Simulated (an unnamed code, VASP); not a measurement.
**NbVTe3 in VASP and in the unnamed code**

```
Nb V Te
1.0
     5.40933    0.00000    0.00000
     0.00000    5.40933    0.00000
     0.00000    0.00000    5.40933
Nb V Te
1 1 3
Direct
  0.50000 0.50000 0.50000
  0.00000 0.00000 0.00000
  0.50000 0.50000 0.00000
  0.00000 0.50000 0.50000
  0.50000 0.00000 0.50000
```

Change from the starting cell: species swapped into the Lu3InN type (Pm-3m, No. 221).

Alike in both runs: functional PBE; k mesh 4 × 4 × 4; occupations gaussian, width 0.1 eV; collinear spin.

The unnamed code relaxed the structure, and its values are those at the end. VASP's run is a single point on that final structure, the one shown.

|  | VASP | unnamed code |
| --- | --- | --- |
| version | VASP 6.6.1 | unnamed code |
| potentials or method | VASP PAW PBE potentials, release 64 (Nb_sv, V_sv, Te) | scalar-relativistic, plane waves, PAW |
| plane-wave cutoff (eV) | 520 | 420 |
| valence electrons in the cell | 44 | 74 |

The unnamed code gave:

| Item | Value |
| --- | --- |
| gap on the k mesh at the Fermi level (eV) | none |
| pressure (GPa) | -0.1 |
| net moment per atom (μB) | 0.80 |
| size of the moment on the site where the two differ most (μB) | 3.62 |

Estimate VASP's values.

gap on the k mesh at the Fermi level (eV): none; pressure (GPa): -0.3; net moment per atom (μB): 0.18; size of the moment on the site where the two differ most (μB): 0.91.

The net moments are unlike, so the other rows may belong to different states. Site moments also hang on the region over which each program counts them. A gap of «none» marks a metal or a gap that the smearing closes. VASP's potentials hold 44 valence electrons a cell and the unnamed code's 74, so a difference there can come from the potentials and not from the codes.

Neither program's run includes spin-orbit coupling.

Time and hardware:

- unnamed code: 56 s of wall time on 1 thread of an Intel Xeon Platinum 8488C (Sapphire Rapids), started by `dft run input.yaml --threads 1 --pin off --max-ram 2560MiB --backend cpu --events-out ev --progress --plain --runs-dir out`.

Each time is that of a single run on a host shared with other jobs, which can slow it. The unnamed code's time covers its whole relaxation, of 5 steps. The unnamed code was a development build. These times show the scale of the cost.
